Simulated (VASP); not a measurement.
# AlN (P6_3mc) in VASP: single point with PBE

Aim: the single point of AlN with PBE.

Program: VASP 6.6.1. These are calculated values, not measurements. Logs are shortened: lines on timing, memory, paths and dates and some standing lists are left out, and cuts for length are marked.

## (1) The cell of the first run

The structure is hexagonal, space group P6_3mc (No. 186). Conventional cell: a = 3.130 Å, b = 3.130 Å, c = 5.017 Å, α = 90.00°, β = 90.00°, γ = 120.00°. Within 2.5 Å of Al (site symmetry 3m) lie 4 N at 1.90 to 1.91 Å. Within 2.5 Å of N (site symmetry 3m) lie 4 Al at 1.90 to 1.91 Å.

## (2) Single point, PBE

Contents of INCAR:

```
SYSTEM = AlN
ALGO = Normal
EDIFF = 1E-6
ENCUT = 600
GGA = PE
GGA_COMPAT = .FALSE.
ISIF = 2
ISMEAR = 0
LASPH = .TRUE.
LCHARG = .FALSE.
LREAL = .FALSE.
LWAVE = .FALSE.
NBANDS = 16
NELM = 120
PREC = Accurate
SIGMA = 0.02
```

Contents of KPOINTS:

```
k-points
0
G
  9 9 6
  0 0 0
```

Contents of POSCAR:

```
AlN
1.0
    3.1297638590      0.0000000000      0.0000000000
   -1.5648819295      2.7104550098      0.0000000000
    0.0000000000      0.0000000000      5.0173207052
Al N
2 2
Direct
    0.3333333333      0.6666666667     -0.0022711161
    0.6666666667      0.3333333333      0.4977288839
    0.3333333333      0.6666666667      0.3792711161
    0.6666666667      0.3333333333      0.8792711161
```

Potentials or basis: VASP PAW PBE potentials, release 64 (Al, N).

Command:

```sh
$ cat potpaw_PBE.64/Al/POTCAR potpaw_PBE.64/N/POTCAR > POTCAR
$ mpirun -np 1 vasp_std > vasp.out
```

OUTCAR:

```text
SYSTEM = AlN
   EDIFF = 1E-6
   ENCUT = 600
   GGA = PE
   ISIF = 2
   ISMEAR = 0
   LASPH = .TRUE.
   LREAL = .FALSE.
   NELM = 120
   PREC = Accurate

 ion  position               nearest neighbor table
   1  0.333  0.667  0.998-   4 1.90   4 1.90   4 1.90   3 1.91   2 3.09   2 3.09   2 3.09   2 3.09
                             2 3.09   2 3.09
   2  0.667  0.333  0.498-   3 1.90   3 1.90   3 1.90   4 1.91   1 3.09   1 3.09   1 3.09   1 3.09
                             1 3.09   1 3.09
   3  0.333  0.667  0.379-   2 1.90   2 1.90   2 1.90   1 1.91
   4  0.667  0.333  0.879-   1 1.90   1 1.90   1 1.90   2 1.91

  LATTYP: Found a hexagonal cell.
 ALAT       =     3.1297638590
 C/A-ratio  =     1.6030988059

  Lattice vectors:

 A1 = (   3.1297638590,   0.0000000000,   0.0000000000)
 A2 = (  -1.5648819295,   2.7104550098,   0.0000000000)
 A3 = (   0.0000000000,   0.0000000000,   5.0173207052)

Analysis of symmetry for initial positions (statically):
=====================================================================
 Subroutine PRICEL returns:
 Original cell was already a primitive cell.

 Routine SETGRP: Setting up the symmetry group for a
 hexagonal supercell.

 Subroutine GETGRP returns: Found 12 space group operations
 (whereof  6 operations were pure point group operations)
 out of a pool of 24 trial point group operations.

The static configuration has the point symmetry C_3v.
 The point group associated with its full space group is C_6v.

Analysis of symmetry for dynamics (positions and initial velocities):
=====================================================================
 Subroutine PRICEL returns:
 Original cell was already a primitive cell.

 Routine SETGRP: Setting up the symmetry group for a
 hexagonal supercell.

 Subroutine GETGRP returns: Found 12 space group operations
 (whereof  6 operations were pure point group operations)
 out of a pool of 24 trial point group operations.

The dynamic configuration has the point symmetry C_3v.
 The point group associated with its full space group is C_6v.

 Subroutine INISYM returns: Found 12 space group operations
 (whereof  6 operations are pure point group operations),
 and found     1 'primitive' translations

----------------------------------------------------------------------------------------

                                     Primitive cell

  volume of cell :      42.5624

  direct lattice vectors                    reciprocal lattice vectors
     3.129763859  0.000000000  0.000000000     0.319512923  0.184470872  0.000000000
    -1.564881930  2.710455010  0.000000000     0.000000000  0.368941745  0.000000000
     0.000000000  0.000000000  5.017320705     0.000000000  0.000000000  0.199309564

  length of vectors
     3.129763859  3.129763859  5.017320705     0.368941745  0.368941745  0.199309564

  position of ions in fractional coordinates (direct lattice)
     0.333333333  0.666666667  0.997728884
     0.666666667  0.333333333  0.497728884
     0.333333333  0.666666667  0.379271116
     0.666666667  0.333333333  0.879271116

  ion indices of the primitive-cell ions
   primitive index   ion index
                 1           1
                 2           2
                 3           3
                 4           4

----------------------------------------------------------------------------------------

 KPOINTS: k-points

Automatic generation of k-mesh.
 Grid dimensions read from file:
 generate k-points for:    9    9    6

 Generating k-lattice:

  Cartesian coordinates                     Fractional coordinates (reciprocal lattice)
     0.035501436  0.020496764  0.000000000     0.111111111 -0.000000000  0.000000000
     0.000000000  0.040993527  0.000000000     0.000000000  0.111111111  0.000000000
     0.000000000  0.000000000  0.033218261     0.000000000  0.000000000  0.166666667

  Length of vectors
     0.040993527  0.040993527  0.033218261

  Shift w.r.t. Gamma in fractional coordinates (k-lattice)
     0.000000000  0.000000000  0.000000000

 Subroutine IBZKPT returns following result:
 ===========================================

 Found     48 irreducible k-points:

 Following reciprocal coordinates:
            Coordinates               Weight
  0.000000  0.000000  0.000000      1.000000
  0.111111  0.000000  0.000000      6.000000
  0.222222  0.000000  0.000000      6.000000
  0.333333  0.000000  0.000000      6.000000
  0.444444  0.000000  0.000000      6.000000
  0.111111  0.111111  0.000000      6.000000
[... 16 lines left out ...]
  0.333333  0.222222  0.166667     24.000000
  0.333333  0.333333  0.166667      4.000000
 [... further k-points ...]
   k-points           NKPTS =     48   k-points in BZ     NKDIM =     48   number of bands    NBANDS=     16
   number of dos      NEDOS =    301   number of ions     NIONS =      4
   total plane-waves  NPLWV =  31360
   dimension x,y,z NGX =    28 NGY =   28 NGZ =   40
   dimension x,y,z NGXF=    56 NGYF=   56 NGZF=   80
   ions per type =               2   2
   NGX,Y,Z   is equivalent  to a cutoff of  14.87, 14.87, 13.25 a.u.
   NGXF,Y,Z  is equivalent  to a cutoff of  29.75, 29.75, 26.51 a.u.
 SYSTEM =  AlN
   PREC   = accura    normal or accurate (medium, high low for compatibility)
   ISTART =      0    job   : 0-new  1-cont  2-samecut
   ICHARG =      2    charge: 1-file 2-atom 10-const
   ISPIN  =      1    spin polarized calculation?
   LNONCOLLINEAR =      F non collinear calculations
   LSORBIT =      F    spin-orbit coupling
   LASPH  =      T    aspherical Exc in radial PAW
   ENCUT  =  600.0 eV  44.10 Ry    6.64 a.u.   6.25  6.25 10.02*2*pi/ulx,y,z
   NELM   =    120;   NELMIN=  2; NELMDL= -5     # of ELM steps
   EDIFF  = 0.1E-05   stopping-criterion for ELM
   LREAL  =      F    real-space projection
   EDIFFG = 0.1E-04   stopping-criterion for IOM
   NSW    =      0    number of steps for IOM
   IBRION =     -1    ionic relax: 0-MD 1-quasi-New 2-CG
   NFREE  =      0    steps in history (QN), initial steepest desc. (CG)
   ISIF   =      2    stress and relaxation
   ISYM   =      2    0-nonsym 1-usesym 2-fastsym
   POTIM  = 0.5000    time-step for ionic-motion
   TEBEG  =    0.0;   TEEND  =   0.0 temperature during run
   PSTRESS=    0.0 pullay stress
   NELECT =      16.0000    total number of electrons
   NUPDOWN=      -1.0000    fix difference up-down
   EMIN   =  10.00;   EMAX   =-10.00  energy-range for DOS
   EFERMI =   0.00;   METHOD = LEGACY
   ISMEAR =     0;   SIGMA  =   0.02  broadening in eV -4-tet -1-fermi 0-gaus
   EFERMI_NEDOS =   21; number of points for ismear=-14 and -15
   IALGO  =     38    algorithm
   IMIX   =      4    mixing-type and parameters
     AMIX     =   0.40;   BMIX     =  1.00
     AMIX_MAG =   1.60;   BMIX_MAG =  1.00
  volume/ion in A,a.u.               =      10.64        71.81
  Fermi-wavevector in a.u.,A,eV,Ry     =   1.181516  2.232742 18.993462  1.395980
  Thomas-Fermi vector in A             =   2.317788
   LORBIT       =      0    0 simple, 1 ext, 2 COOP (PROOUT), +10 PAW based schemes
   GGA     = PE    functional components
   LHFCALC =     F    Hartree Fock is set to
   AEXX    =    0.0000 exact exchange contribution
   IVDW    =     0    specifies the selected vdW correction
   LEPSILON=     F    determine dielectric tensor
   LRPA    =     F    only Hartree local field effects (RPA)
 non-spin polarized calculation
 Gauss-broadening in eV      SIGMA  =   0.02
  energy-cutoff  :      600.00
  volume of cell :       42.56
 maximum number of plane-waves:      1448
 NGX is ok and might be reduce to    28

 number of electron      16.0000000 magnetization

 Free energy of the ion-electron system (eV)
  ---------------------------------------------------
  ext. energy  EPLUGINS =         0.00000000
  ---------------------------------------------------
  free energy    TOTEN  =       -29.78356480 eV

  energy without entropy =      -29.78356480  energy(sigma->0) =      -29.78356480

 E-fermi :   6.1374     XC(G=0): -10.8289

 val. band max:        5.9682344380   @ k =   0.0000   0.0000   0.0000
 cond. band min:      10.0153447129   @ k =   0.0000   0.0000   0.0000
 fundamental gap:      4.0471102749
 Fermi energy:         6.1373621713

 k-point     1 :       0.0000    0.0000    0.0000
  band No.  band energies     occupation
      1      -9.1025      2.00000
      2      -7.0187      2.00000
      3       0.0605      2.00000
      4       5.1225      2.00000
      5       5.1225      2.00000
      6       5.7653      2.00000
[... 8 lines left out ...]
     15      18.9377      0.00000
     16      18.9377      0.00000

 k-point     2 :       0.1111    0.0000    0.0000
  band No.  band energies     occupation
      1      -8.9492      2.00000
      2      -6.9329      2.00000
      3       0.2445      2.00000
      4       4.4256      2.00000
      5       4.9288      2.00000
      6       5.0849      2.00000
[... 8 lines left out ...]
     15      18.8089      0.00000
     16      18.9738      0.00000

 k-point     3 :       0.2222    0.0000    0.0000
  band No.  band energies     occupation
      1      -8.5146      2.00000
      2      -6.7179      2.00000
      3       0.7787      2.00000
      4       2.9433      2.00000
      5       3.8388      2.00000
      6       4.5290      2.00000
[... 8 lines left out ...]
     15      17.9749      0.00000
     16      18.7833      0.00000

 k-point     4 :       0.3333    0.0000    0.0000
  band No.  band energies     occupation
      1      -7.8901      2.00000
      2      -6.5102      2.00000
      3       1.5113      2.00000
      4       1.6183      2.00000
      5       2.6762      2.00000
      6       4.1561      2.00000
[... 8 lines left out ...]
     15      17.8693      0.00000
     16      20.1886      0.00000
[... 324 lines left out ...]
 k-point    22 :       0.2222    0.2222    0.1667
  band No.  band energies     occupation
      1      -7.4940      2.00000
      2      -6.5225      2.00000
      3       1.4331      2.00000
      4       1.6720      2.00000
      5       2.9249      2.00000
      6       3.3430      2.00000
[... 8 lines left out ...]
     15      18.0302      0.00000
     16      20.7379      0.00000

 k-point    23 :       0.3333    0.2222    0.1667
  band No.  band energies     occupation
      1      -6.9906      2.00000
      2      -6.5123      2.00000
      3       1.0431      2.00000
      4       1.7014      2.00000
      5       2.5136      2.00000
      6       3.5136      2.00000
[... 8 lines left out ...]
     15      18.6021      0.00000
     16      20.5582      0.00000

 k-point    24 :       0.3333    0.3333    0.1667
  band No.  band energies     occupation
      1      -6.6601      2.00000
      2      -6.6601      2.00000
      3       1.3531      2.00000
      4       1.8356      2.00000
      5       1.8356      2.00000
      6       3.3252      2.00000
[... 8 lines left out ...]
     15      18.9205      0.00000
     16      20.8055      0.00000

 [... further k-points ...]

------------------------ aborting loop because EDIFF is reached ----------------------------------------

  FORCE on cell =-STRESS in cart. coord.  units (eV):
  Direction    XX          YY          ZZ          XY          YZ          ZX
  --------------------------------------------------------------------------------------
  -------------------------------------------------------------------------------------
  Total       -0.0819490     -0.0819490     -0.0693489      0.0000000     -0.0000000     -0.0000000
  in kB       -3.0848104     -3.0848104     -2.6105048      0.0000000     -0.0000000     -0.0000000
  external PRESSURE =      -2.9267085 kB  Pullay stress =       0.0000000 kB

 VOLUME and BASIS-vectors are now :
 -----------------------------------------------------------------------------
  energy-cutoff  :      600.00
  volume of cell :       42.56
      direct lattice vectors                 reciprocal lattice vectors
     3.129763859  0.000000000  0.000000000     0.319512923  0.184470872  0.000000000
    -1.564881930  2.710455010  0.000000000     0.000000000  0.368941745  0.000000000
     0.000000000  0.000000000  5.017320705     0.000000000  0.000000000  0.199309564

 POSITION                                       TOTAL-FORCE (eV/Angst)
 -----------------------------------------------------------------------------------
     -0.00000      1.80697      5.00593        -0.000000     -0.000000      0.000765
      1.56488      0.90349      2.49727        -0.000000     -0.000000      0.000765
     -0.00000      1.80697      1.90292        -0.000000      0.000000     -0.000765
      1.56488      0.90349      4.41159         0.000000     -0.000000     -0.000765
 -----------------------------------------------------------------------------------
    total drift:                               -0.000000      0.000000      0.000446

  FREE ENERGIE OF THE ION-ELECTRON SYSTEM (eV)
  ---------------------------------------------------
  free  energy   TOTEN  =       -29.7835648048 eV

  energy  without entropy=      -29.7835648048  energy(sigma->0) =      -29.78356480
```

Wall time 35 s (1 thread of Intel Xeon 8481C, shared host); peak memory 0.19 GiB.

What came out:

```yaml
Free_energy: -29.7836 eV
Pressure: -0.3 GPa
Band_gap_on_the_k_mesh: 4.05 eV
```
